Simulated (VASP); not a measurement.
# BAs (F-43m) in VASP: single point with PBE

Aim: the single point of BAs with PBE.

All numbers are computed with VASP 6.6.1; they aren't measurements. Logs are shortened: lines on timing, memory, paths and dates and some standing lists are left out, and cuts for length are marked.

**1. The cell of the first run**

The structure is cubic, space group F-43m (No. 216). The conventional cell has a = 4.773 Å, b = 4.773 Å, c = 4.773 Å, α = 90.00°, β = 90.00°, γ = 90.00°. B (site symmetry -43m) has 4 As at 2.07 Å within 2.7 Å. Within 2.7 Å of As (site symmetry -43m) lie 4 B at 2.07 Å.

**2. Single point, PBE, non-collinear spin, zero start, spin-orbit coupling**

INCAR

```
  PREC = Accurate
  ENCUT = 500
  EDIFF = 1E-6
  ISMEAR = 0
  SIGMA = 0.02
  LREAL = F
  LASPH = T
  NELM = 200
  ALGO = Normal
  ISIF = 2
  LWAVE = F
  LCHARG = T
  MAGMOM = 0 0 0 0 0 0
  LORBIT = 11
  LSORBIT = T
  GGA_COMPAT = F
  LORBMOM = T
  GGA = PE
  LVHAR = T
  NBANDS = 20
```

KPOINTS

```
Automatic mesh
0
Gamma
  10 10 10
```

POSCAR

```
BAs
1.0
    0.0000000000      2.3865985420      2.3865985420
    2.3865985420      0.0000000000      2.3865985420
    2.3865985420      2.3865985420      0.0000000000
B As
1 1
Direct
    0.0000000000      0.0000000000      0.0000000000
    0.2500000000      0.2500000000      0.2500000000
```

Potentials or basis: VASP PAW PBE potentials, release 64 (B, As).

Run with:

```sh
$ cat potpaw_PBE.64/B/POTCAR potpaw_PBE.64/As/POTCAR > POTCAR
$ mpirun -np 1 vasp_ncl > vasp.out
```

OUTCAR:

```text
PREC = Accurate
   ENCUT = 500
   EDIFF = 1E-6
   ISMEAR = 0
   LREAL = F
   LASPH = T
   NELM = 200
   ISIF = 2
   LORBIT = 11
   LSORBIT = T
   GGA = PE

 ion  position               nearest neighbor table
   1  0.000  0.000  0.000-   2 2.07   2 2.07   2 2.07   2 2.07
   2  0.250  0.250  0.250-   1 2.07   1 2.07   1 2.07   1 2.07

  LATTYP: Found a face centered cubic cell.
 ALAT       =     4.7731970840

  Lattice vectors:

 A1 = (   0.0000000000,   2.3865985420,   2.3865985420)
 A2 = (   2.3865985420,   0.0000000000,   2.3865985420)
 A3 = (   2.3865985420,   2.3865985420,   0.0000000000)

Analysis of symmetry for initial positions (statically):
=====================================================================
 Subroutine PRICEL returns:
 Original cell was already a primitive cell.

 Routine SETGRP: Setting up the symmetry group for a
 face centered cubic supercell.

 Subroutine GETGRP returns: Found 24 space group operations
 (whereof 24 operations were pure point group operations)
 out of a pool of 48 trial point group operations.

The static configuration has the point symmetry T_d .

Analysis of symmetry for dynamics (positions and initial velocities):
=====================================================================
 Subroutine PRICEL returns:
 Original cell was already a primitive cell.

 Routine SETGRP: Setting up the symmetry group for a
 face centered cubic supercell.

 Subroutine GETGRP returns: Found 24 space group operations
 (whereof 24 operations were pure point group operations)
 out of a pool of 48 trial point group operations.

The dynamic configuration has the point symmetry T_d .

Analysis of structural, dynamic, and magnetic symmetry:
=====================================================================
 Subroutine PRICEL returns:
 Original cell was already a primitive cell.

 Routine SETGRP: Setting up the symmetry group for a
 face centered cubic supercell.

 Subroutine GETGRP returns: Found 24 space group operations
 (whereof 24 operations were pure point group operations)
 out of a pool of 48 trial point group operations.

The overall configuration has the point symmetry T_d .

 Subroutine INISYM returns: Found 24 space group operations
 (whereof 24 operations are pure point group operations),
 and found     1 'primitive' translations

----------------------------------------------------------------------------------------

                                     Primitive cell

  volume of cell :      27.1874

  direct lattice vectors                    reciprocal lattice vectors
     0.000000000  2.386598542  2.386598542    -0.209503187  0.209503187  0.209503187
     2.386598542  0.000000000  2.386598542     0.209503187 -0.209503187  0.209503187
     2.386598542  2.386598542  0.000000000     0.209503187  0.209503187 -0.209503187

  length of vectors
     3.375160026  3.375160026  3.375160026     0.362870164  0.362870164  0.362870164

  position of ions in fractional coordinates (direct lattice)
     0.000000000  0.000000000  0.000000000
     0.250000000  0.250000000  0.250000000

  ion indices of the primitive-cell ions
   primitive index   ion index
                 1           1
                 2           2

----------------------------------------------------------------------------------------

 KPOINTS: Automatic mesh

Automatic generation of k-mesh.
 Grid dimensions read from file:
 generate k-points for:   10   10   10

 Generating k-lattice:

  Cartesian coordinates                     Fractional coordinates (reciprocal lattice)
    -0.020950319  0.020950319  0.020950319     0.100000000  0.000000000  0.000000000
[... 95 lines left out ...]
   NGX = 13   NGY = 13   NGZ = 13

 number of electron       8.0000000 magnetization       0.0000000      0.0000000      0.0000000

 number of electron       8.0000000 magnetization       0.0000000     -0.0000000     -0.0000000

 number of electron       8.0000000 magnetization      -0.0000000      0.0000000      0.0000000

 Free energy of the ion-electron system (eV)
  ---------------------------------------------------
  ext. energy  EPLUGINS =         0.00000000
  ---------------------------------------------------
  free energy    TOTEN  =       -11.41521477 eV

  energy without entropy =      -11.41521477  energy(sigma->0) =      -11.41521477

 E-fermi :   6.3706     XC(G=0): -10.5951

 val. band max:        6.2162505577   @ k =   0.0000   0.0000   0.0000
 cond. band min:       7.3251019321   @ k =   0.4000   0.4000   0.0000
 fundamental gap:      1.1088513744
 Fermi energy:         6.3705817794

 k-point     1 :       0.0000    0.0000    0.0000
  band No.  band energies     occupation
      1      -9.2703      1.00000
      2      -9.2703      1.00000
      3       6.0122      1.00000
      4       6.0122      1.00000
      5       6.2163      1.00000
      6       6.2163      1.00000
[... 541 lines left out ...]
     19      17.8547      0.00000
     20      17.8717      0.00000

 [... further k-points ...]

------------------------ aborting loop because EDIFF is reached ----------------------------------------

  FORCE on cell =-STRESS in cart. coord.  units (eV):
  Direction    XX          YY          ZZ          XY          YZ          ZX
  --------------------------------------------------------------------------------------
  -------------------------------------------------------------------------------------
  Total        0.6464320      0.6464320      0.6464320      0.0000000      0.0000000      0.0000000
  in kB       38.0947661     38.0947661     38.0947661      0.0000000      0.0000000      0.0000000
  external PRESSURE =      38.0947661 kB  Pullay stress =       0.0000000 kB

 VOLUME and BASIS-vectors are now :
 -----------------------------------------------------------------------------
  energy-cutoff  :      500.00
  volume of cell :       27.19
      direct lattice vectors                 reciprocal lattice vectors
     0.000000000  2.386598542  2.386598542    -0.209503187  0.209503187  0.209503187
     2.386598542  0.000000000  2.386598542     0.209503187 -0.209503187  0.209503187
     2.386598542  2.386598542  0.000000000     0.209503187  0.209503187 -0.209503187

 POSITION                                       TOTAL-FORCE (eV/Angst)
 -----------------------------------------------------------------------------------
      0.00000      0.00000      0.00000         0.000000      0.000000      0.000000
      1.19330      1.19330      1.19330        -0.000000     -0.000000     -0.000000
 -----------------------------------------------------------------------------------
    total drift:                               -0.000000     -0.000000     -0.000000

  FREE ENERGIE OF THE ION-ELECTRON SYSTEM (eV)
  ---------------------------------------------------
  free  energy   TOTEN  =       -11.4152147724 eV

  energy  without entropy=      -11.4152147724  energy(sigma->0) =      -11.41521477

 orbital moment (x)

 # of ion     p       d       tot
 ----------------------------------------
  1        -0.000   0.000  -0.000
  2        -0.000   0.000  -0.000
 ----------------------------------------
           -0.000   0.000  -0.000

 orbital moment (y)

 # of ion     p       d       tot
 ----------------------------------------
  1        -0.000   0.000  -0.000
  2         0.000   0.000   0.000
 ----------------------------------------
           -0.000   0.000  -0.000

 orbital moment (z)

 # of ion     p       d       tot
 ----------------------------------------
  1        -0.000   0.000  -0.000
  2         0.000   0.000   0.000
 ----------------------------------------
           -0.000   0.000  -0.000

 Spin-Orbit-Coupling matrix elements

 Ion:    1  E_soc:     -0.0000100
 l=   1
     0.0000000    -0.0000017    -0.0000017
    -0.0000017     0.0000000    -0.0000017
    -0.0000017    -0.0000017     0.0000000
 l=   2
     0.0000000     0.0000000     0.0000000     0.0000000     0.0000000
     0.0000000     0.0000000     0.0000000     0.0000000     0.0000000
     0.0000000     0.0000000     0.0000000     0.0000000     0.0000000
     0.0000000     0.0000000     0.0000000     0.0000000     0.0000000
     0.0000000     0.0000000     0.0000000     0.0000000     0.0000000
 l=   3
     0.0000000     0.0000000     0.0000000     0.0000000     0.0000000     0.0000000     0.0000000
     0.0000000     0.0000000     0.0000000     0.0000000     0.0000000     0.0000000     0.0000000
     0.0000000     0.0000000     0.0000000     0.0000000     0.0000000     0.0000000     0.0000000
     0.0000000     0.0000000     0.0000000     0.0000000     0.0000000     0.0000000     0.0000000
     0.0000000     0.0000000     0.0000000     0.0000000     0.0000000     0.0000000     0.0000000
     0.0000000     0.0000000     0.0000000     0.0000000     0.0000000     0.0000000     0.0000000
     0.0000000     0.0000000     0.0000000     0.0000000     0.0000000     0.0000000     0.0000000

 Ion:    2  E_soc:     -0.0212423
 l=   1
     0.0000000    -0.0035145    -0.0035145
    -0.0035145     0.0000000    -0.0035145
    -0.0035145    -0.0035145     0.0000000
 l=   2
     0.0000000    -0.0000131     0.0000000    -0.0000131    -0.0000128
    -0.0000131     0.0000000    -0.0000096    -0.0000131    -0.0000032
     0.0000000    -0.0000096     0.0000000    -0.0000096     0.0000000
    -0.0000131    -0.0000131    -0.0000096     0.0000000    -0.0000032
    -0.0000128    -0.0000032     0.0000000    -0.0000032     0.0000000
 l=   3
     0.0000000     0.0000000     0.0000000     0.0000000     0.0000000     0.0000000     0.0000000
     0.0000000     0.0000000     0.0000000     0.0000000     0.0000000     0.0000000     0.0000000
     0.0000000     0.0000000     0.0000000     0.0000000     0.0000000     0.0000000     0.0000000
     0.0000000     0.0000000     0.0000000     0.0000000     0.0000000     0.0000000     0.0000000
     0.0000000     0.0000000     0.0000000     0.0000000     0.0000000     0.0000000     0.0000000
     0.0000000     0.0000000     0.0000000     0.0000000     0.0000000     0.0000000     0.0000000
     0.0000000     0.0000000     0.0000000     0.0000000     0.0000000     0.0000000     0.0000000

 total charge

# of ion       s       p       d       tot
------------------------------------------
    1        0.660   1.182   0.000   1.843
    2        1.172   1.665   0.089   2.926
--------------------------------------------------
tot          1.833   2.847   0.089   4.769

 magnetization (x)

# of ion       s       p       d       tot
------------------------------------------
    1       -0.000  -0.000   0.000  -0.000
    2        0.000   0.000   0.000   0.000
--------------------------------------------------
tot         -0.000  -0.000   0.000  -0.000

 magnetization (y)

# of ion       s       p       d       tot
------------------------------------------
    1        0.000  -0.000   0.000  -0.000
    2        0.000   0.000   0.000   0.000
--------------------------------------------------
tot          0.000  -0.000   0.000  -0.000

 magnetization (z)

# of ion       s       p       d       tot
------------------------------------------
    1       -0.000  -0.000   0.000  -0.000
    2       -0.000  -0.000   0.000  -0.000
--------------------------------------------------
tot         -0.000  -0.000   0.000  -0.000
```

It took 2.3 min on 1 thread of Intel Xeon 8481C, shared host; peak memory 0.27 GiB.

What came out:

- Free energy: -11.4152 eV
- Pressure: 3.8 GPa
- Net moment: 0.00 μB per cell
- Valence electrons inside the program's atomic spheres: B 1.84; As 2.93

Moments on the atoms (μB; x, y, z):
```
B   0.00 0.00 0.00
As  0.00 0.00 0.00
```

Caveat: the cell stands under pressure.
